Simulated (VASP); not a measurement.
Set up this calculation in VASP 6.6.1, as the native input.

```
Task                   : single point
Functional             : PBEsol
Potentials or basis    : VASP PAW PBE potentials, release 64 (C)
Cutoff                 : 600 eV
k mesh                 : 14 × 14 × 14
Occupations            : gaussian, width 0.05 eV
Spin                   : no spin polarisation
Dipole correction      : no
Further INCAR settings : ALGO = Normal; EDIFF = 1e-06; NBANDS = 11
```

The structure of C lies in POSCAR:

```
C
1.0
    0.0000000000      2.0604872342      3.5676362887
    1.1895995880      0.0000000000      3.5676362887
    1.1895995880      2.0604872342      0.0000000000
C
2
Direct
    0.1666700000      0.8333300000      0.1666700000
    0.8333300000      0.1666700000      0.8333300000
```

One way to write it, as run:

INCAR

```
SYSTEM = C
ALGO = Normal
EDIFF = 1E-6
ENCUT = 600
GGA = PS
GGA_COMPAT = .False.
ISIF = 2
ISMEAR = 0
LASPH = .True.
LCHARG = .False.
LREAL = .False.
LWAVE = .False.
NBANDS = 11
NELM = 120
PREC = Accurate
SIGMA = 0.05
```

KPOINTS

```
k-points
0
Gamma
  14 14 14
  0 0 0
```

Potentials or basis: VASP PAW PBE potentials, release 64 (C).

The run is started by

```bash
$ cat potpaw_PBE.64/C/POTCAR > POTCAR
$ mpirun -np 1 vasp_std > vasp.out
```

Results of the run:

- Pressure: 30.3 GPa
- Largest force: 0.015 eV/Å

Caveat: the stress differs along the axes, from -0 to 46 GPa; this functional lacks dispersion, which binds layers or chains, so the pressure and a relaxed spacing across them are unreliable; the PAW data sets were made with another functional, which shifts forces and pressure a little.

Wall time 2.8 min on 1 thread of Oxide Virtual Turin-like Processor, with other jobs on the host, peak memory 0.18 GiB.
